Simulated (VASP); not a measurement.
SnO2, 3 atoms in the cell. Symmetry: R-3m, No. 166, trigonal system. The conventional cell has a = 3.234 Å, b = 3.234 Å, c = 14.402 Å, α = 90.00°, β = 90.00°, γ = 120.00°. Within 2.8 Å of Sn (site symmetry -3m) lie 6 O at 2.13 Å. O (site symmetry 3m) has 3 Sn at 2.13 Å and 3 O at 2.76 Å within 2.8 Å. 

| Item | Value |
| --- | --- |
| Program | VASP 6.6.1 |
| Task | elastic constants |
| Functional | LDA |
| Potentials or basis | VASP PAW LDA potentials, release 64 (Sn_d, O) |
| Cutoff | 600 eV |
| k mesh | 7 × 7 × 7 |
| Occupations | gaussian, width 0.01 eV |
| Spin | no spin polarisation |
| Dipole correction | no |
| Ions in elastic constants | relaxed |
| Further INCAR settings | ALGO = Normal; EDIFF = 1e-08; NBANDS = 20; IBRION = 6; POTIM = 0.015; NSW = 1; ISIF = 3 |

Potentials or basis: VASP PAW LDA potentials, release 64 (Sn_d, O).

Run with:

```console
$ cat potpaw_LDA.64/Sn_d/POTCAR potpaw_LDA.64/O/POTCAR > POTCAR
$ mpirun -np 1 vasp_std > vasp.out
```

Hardware: 1 thread of Intel(R) Xeon(R) 6975P-C (Granite Rapids) (shared host).

Problem. How long does it take, and how much memory?

Solution. Wall time 23 min on 1 thread of Intel(R) Xeon(R) 6975P-C (Granite Rapids), on a shared host, peak memory 0.46 GiB. Counts: scf iterations 207, k points 44.
